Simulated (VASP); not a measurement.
Here is a VASP 6.6.1 calculation.

File INCAR:

```
AGGAC    = 1.0          
AGGAX    = 1.0          
ALDAC    = 0.0          
ALDAX    = 1.0          
ALGO     = Normal         # electronic algorithm
EDIFF    = 1E-6           # SCF threshold, eV
ENCUT    = 500            # plane-wave cutoff, eV
GGA      = B5             # functional
GGA_COMPAT= F            
ISIF     = 2              # what is computed and relaxed
ISMEAR   = -1             # smearing method
LASPH    = T              # aspherical terms in the spheres
LCHARG   = F              # write CHGCAR
LREAL    = F              # projectors in reciprocal space
LWAVE    = F              # write WAVECAR
NBANDS   = 12             # bands
NELM     = 120            # most SCF steps
PREC     = Accurate       # precision mode
SIGMA    = 0.1            # smearing width, eV
```

KPOINTS

```
k-points
0
Gamma
  17 17 17
```

File POSCAR:

```
Cr
1.0
    0.0000000000      1.8314286076      1.8314286076
    1.8314286076      0.0000000000      1.8314286076
    1.8314286076      1.8314286076      0.0000000000
Cr
1
Direct
    0.0000000000      0.0000000000      0.0000000000
```

Potentials or basis: VASP PAW PBE potentials, release 64 (Cr_pv).

The run is started by

```sh
$ cat potpaw_PBE.64/Cr_pv/POTCAR > POTCAR
$ mpirun -np 1 vasp_std > vasp.out
```

**Question.** Predict the band gap on the k mesh.

**Answer.** Zero (bands 6 and 7 overlap by 2.81 eV).

**Question.** Predict the pressure.

**Answer.** -0.3 GPa.

Caveat: an empty level that is flat over the whole mesh can mark a ghost state of the potentials, or a narrow d or f band; the PAW data sets were made with another functional, which shifts forces and pressure a little; the run has no spin polarisation. Spin polarisation is off, so any magnetic state and its effect on volume and gap are missing.

Time and hardware: the BLYP single point behind this took 34 s (wall time) on one MPI rank of Intel Xeon 8259CL. The machine was shared with other jobs.
